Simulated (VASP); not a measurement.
Set up this calculation in VASP 6.6.1, as the native input.

```yaml
Task: relaxation of cell and atoms
Functional: PBE
Potentials_or_basis: VASP PAW PBE potentials, release 64 (Nd_3, Ag, O), 4f in core
Cutoff: 600 eV
k_mesh: 10 × 10 × 10
Occupations: gaussian, width 0.1 eV
Spin: no spin polarisation
Dipole_correction: no
Mended: yes
Further_INCAR_settings: ALGO = Normal; EDIFF = 1e-07; IBRION = 2; EDIFFG = -0.01; NSW = 100; ISIF = 3
```

The structure of NdAgO4 lies in POSCAR:

```
NdAgO4
1.0
    0.0000000000      3.2947939652      3.2947939652
    3.2947939652      0.0000000000      3.2947939652
    3.2947939652      3.2947939652      0.0000000000
Nd Ag O
1 1 4
Direct
    0.2500000000      0.2500000000      0.2500000000
    0.0000000000      0.0000000000      0.0000000000
    0.6238452037      0.6238452037      0.6238452037
    0.6238452037      0.6238452037      0.1284643888
    0.6238452037      0.1284643888      0.6238452037
    0.1284643888      0.6238452037      0.6238452037
```

The cell was built from a structure type or drawn by symmetry, and may not be a known phase.

These files were run (other wordings do the same):

INCAR

```
SYSTEM = NdAgO4
ALGO     = Normal         ! electronic algorithm
EDIFF    = 1E-7           ! SCF threshold, eV
EDIFFG   = -0.01          ! ionic threshold
ENCUT    = 600            ! plane-wave cutoff, eV
GGA      = PE             ! functional
GGA_COMPAT= .FALSE.      
IBRION   = 2              ! ionic algorithm
ISIF     = 3              ! what is computed and relaxed
ISMEAR   = 0              ! smearing method
LASPH    = .TRUE.         ! aspherical terms in the spheres
LCHARG   = .FALSE.        ! write CHGCAR
LMAXMIX  = 6              ! l up to which the mixer works
LREAL    = .FALSE.        ! projectors in reciprocal space
LWAVE    = .FALSE.        ! write WAVECAR
NELM     = 200            ! most SCF steps
NELMIN   = 4            
NSW      = 100            ! ionic steps
PREC     = Accurate       ! precision mode
SIGMA    = 0.1            ! smearing width, eV
```

KPOINTS

```
k-points
0
G
  10 10 10
  0 0 0
```

Potentials or basis: VASP PAW PBE potentials, release 64 (Nd_3, Ag, O), 4f in core.

Command:

```bash
$ cat potpaw_PBE.64/Nd_3/POTCAR potpaw_PBE.64/Ag/POTCAR potpaw_PBE.64/O/POTCAR > POTCAR
$ mpirun -np 1 vasp_std > vasp.out
```

It gave:

- Relaxed volume: 11.88 Å³/atom
- Relaxed cell: a = 4.653 Å, b = 4.653 Å, c = 4.653 Å, α = 60.00°, β = 60.00°, γ = 60.00°
- Space group after relaxing (to 0.1 Å): F-43m (No. 216)
- Energy gained by relaxing: 0.1 meV/atom
- Ionic steps: 3
- Pressure after relaxing: 0.0 GPa
- Largest force after relaxing: 0.005 eV/Å
- Band gap on the k mesh: zero (bands 23 and 24 overlap by 0.35 eV)

Caveat: spin-orbit coupling is left out, which moves the levels of the heavy elements; the 4f electrons are frozen in the core, so they carry no moment and show no levels; the run has no spin polarisation.

Run time: 3.1 min on 1 thread of Intel(R) Xeon(R) 6975P-C (Granite Rapids), on a shared host, peak memory 0.33 GiB.
